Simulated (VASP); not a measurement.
Set up this calculation in VASP 6.6.1, as the native input.

| Item | Value |
| --- | --- |
| Task | single point |
| Functional | LDA |
| Potentials or basis | VASP PAW LDA potentials, release 64 (Fe, N) |
| Cutoff | 600 eV |
| k mesh | 5 × 5 × 5 |
| Occupations | gaussian, width 0.05 eV |
| Spin | no spin polarisation |
| Dipole correction | no |
| Further INCAR settings | ALGO = Normal; EDIFF = 1e-06; NBANDS = 39 |

The structure of Fe3N lies in POSCAR:

```
Fe3N
1.0
    4.7160018200      0.0000000000      0.0000000000
   -2.3580009100      4.0841773800      0.0000000000
    0.0000000000      0.0000000000      4.3940000000
Fe N
6 2
Direct
    0.0000000000      0.6665500000      0.0000000000
    0.3334500000      0.3334500000      0.0000000000
    0.6665500000      0.0000000000      0.0000000000
    0.3334500000      0.0000000000      0.5000000000
    0.6665500000      0.6665500000      0.5000000000
    0.0000000000      0.3334500000      0.5000000000
    0.3333333300      0.6666666700      0.2500000000
    0.6666666700      0.3333333300      0.7500000000
```

These files were run (other wordings do the same):

INCAR

```
PREC     = Accurate       # precision mode
ENCUT    = 600            # plane-wave cutoff, eV
EDIFF    = 1E-6           # SCF threshold, eV
ISMEAR   = 0              # smearing method
SIGMA    = 0.05           # smearing width, eV
LREAL    = F              # projectors in reciprocal space
LASPH    = T              # aspherical terms in the spheres
NELM     = 120            # most SCF steps
ALGO     = Normal         # electronic algorithm
ISIF     = 2              # what is computed and relaxed
LWAVE    = F              # write WAVECAR
LCHARG   = F              # write CHGCAR
NBANDS   = 39             # bands
GGA_COMPAT= F
```

KPOINTS

```
Automatic mesh
0
Gamma
  5 5 5
```

Potentials or basis: VASP PAW LDA potentials, release 64 (Fe, N).

Command:

```bash
$ cat potpaw_LDA.64/Fe/POTCAR potpaw_LDA.64/N/POTCAR > POTCAR
$ mpirun -np 1 vasp_std > vasp.out
```

It gave:

| Quantity | Value |
| --- | --- |
| Pressure | -38.2 GPa |
| Largest force | 0.182 eV/Å |
| Band gap on the k mesh | zero (bands 29 and 30 overlap by 0.07 eV) |

Caveat: the stress differs along the axes, from -40 to -34 GPa; the run has no spin polarisation.

Wall time 120 s on 1 thread of Intel Xeon 8259CL (shared host), peak memory 0.21 GiB.
